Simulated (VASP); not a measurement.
Input of a VASP 6.6.1 run:

Contents of POSCAR:

```
BaGa2Si2
1.0
   -0.0142430000      4.6081850000      0.0007710000
    4.6025780000     -0.0142430000     -0.0107990000
    2.3070450000      2.2960510000     -5.4856840000
Ba Ga Si
1 2 2
Direct
    0.9614470000      0.0547590000      0.0136360000
    0.7360040000      0.2929200000      0.4593210000
    0.2347450000      0.7414980000      0.5203410000
    0.4021700000      0.3884690000      0.2174000000
    0.6375900000      0.6483380000      0.7498060000
```

Contents of INCAR.step1:

```
PREC = Accurate ; ENCUT = 550
ISMEAR = -1 ; SIGMA = 0.1
LREAL = F ; LASPH = T
NELM = 120 ; NBANDS = 30
GGA = PE ; ALGO = Normal
EDIFF = 1E-5 ; LWAVE = T
LCHARG = F ; GGA_COMPAT = F
```

The input INCAR.step2:

```
PREC = Accurate ; ENCUT = 550
EDIFF = 1E-6 ; ISMEAR = -1
SIGMA = 0.1 ; LREAL = F
LASPH = T ; NELM = 120
ALGO = Normal ; ISIF = 2
LWAVE = F ; LCHARG = F
METAGGA = R2SCAN ; LMIXTAU = T
NBANDS = 30 ; ISTART = 1
GGA_COMPAT = F
```

Contents of KPOINTS:

```
Automatic mesh
0
Gamma
  4 4 4
  0 0 0.5
```

Potentials or basis: VASP PAW PBE potentials, release 64 (Ba_sv, Ga_d, Si).

The run is started by

```sh
$ cat potpaw_PBE.64/Ba_sv/POTCAR potpaw_PBE.64/Ga_d/POTCAR potpaw_PBE.64/Si/POTCAR > POTCAR
$ cp INCAR.step1 INCAR
$ mpirun -np 1 vasp_std > vasp.out
$ cp INCAR.step2 INCAR
$ mpirun -np 1 vasp_std > vasp.out
```

Q: What does it give for the band gap on the k mesh?

A: Zero (bands 22 and 23 overlap by 1.04 eV).

Q: Predict the pressure.

A: -1.3 GPa.

Q: What does it give for the largest force?

A: 1.362 eV/Å.

Stress tensor (GPa, compression positive):
```
-1.34 -0.79  0.01
-0.79 -0.59 -0.15
 0.01 -0.15 -2.10
```

Caveat: the k points lie up to 0.37 Å⁻¹ apart, too coarse for converged energies and pressures of a metal; the PAW data sets were made with another functional, which shifts forces and pressure a little; spin-orbit coupling is left out, which moves the levels of the heavy elements.

The r2SCAN single point behind this (5 atoms in its input) took 5.1 min of wall time on one MPI rank of Intel Xeon (Emerald Rapids). The host was shared with other jobs, which can slow a run.
